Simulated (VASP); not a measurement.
## Sb: single point with PBE

Crystal: Sb.

```
CELL_PARAMETERS angstrom
3.23490 0.00000 0.00000
0.00000 4.35246 0.00000
-0.00988 0.00000 4.35118
ATOMIC_POSITIONS crystal
Sb 0.00004 0.75000 0.74996
Sb 0.99996 0.25000 0.25004
```

This cell differs from its parent crystal: uniaxial strain along a: +4.0 %.

```yaml
Program: VASP 6.6.1
Task: single point
Functional: PBE
Potentials_or_basis: VASP PAW PBE potentials, release 64 (Sb_d_GW)
Cutoff: 500 eV
k_mesh: 14 × 10 × 10
Occupations: gaussian, width 0.1 eV
Spin: no spin polarisation
```

```
Pressure               : -0.8 GPa
Band gap on the k mesh : zero (bands 15 and 16 overlap by 7.57 eV)
```

Stress tensor (GPa, compression positive):
```
-4.89  0.00  0.03
 0.00  1.29  0.00
 0.03  0.00  1.30
```

Levels at points of the mesh, in eV from the Fermi level:
```csv
k point,band 11,band 12,band 13,band 14,band 15,band 16,band 17,band 18,band 19,band 20
"(0.00, 0.00, 0.00)",-12.18,-6.93,-3.32,-3.32,2.34,2.39,3.67,3.67,6.49,6.50
"(0.50, 0.00, 0.00)",-10.24,-5.29,-4.65,-1.78,-1.78,-1.06,4.70,5.10,5.10,5.27
"(0.00, 0.50, 0.00)",-10.37,-10.37,-1.08,-1.08,-0.57,-0.57,4.05,4.05,7.97,7.97
"(0.50, 0.50, 0.00)",-8.40,-8.40,-3.59,-3.59,0.52,0.52,1.43,1.43,5.90,5.90
"(0.00, 0.00, 0.50)",-10.37,-10.37,-1.09,-1.08,-0.57,-0.57,4.05,4.05,7.97,7.98
"(0.50, 0.00, 0.50)",-8.40,-8.40,-3.59,-3.59,0.52,0.52,1.43,1.43,5.90,5.90
"(0.00, 0.50, 0.50)",-9.64,-9.64,-5.43,-5.43,4.41,4.41,5.77,5.77,9.24,9.24
"(0.50, 0.50, 0.50)",-7.60,-7.60,-3.76,-3.76,-3.11,-3.11,2.29,2.29,7.39,7.39
```

Wall time 3.9 min on 1 thread of Intel(R) Xeon(R) Platinum 8488C (Sapphire Rapids) (shared host), peak memory 0.6 GiB.

Caveat: the cell differs from its parent crystal (uniaxial strain along a: +4.0 %); the stress differs along the axes, from -5 to 1 GPa; spin-orbit coupling is left out, which moves the levels of the heavy elements.
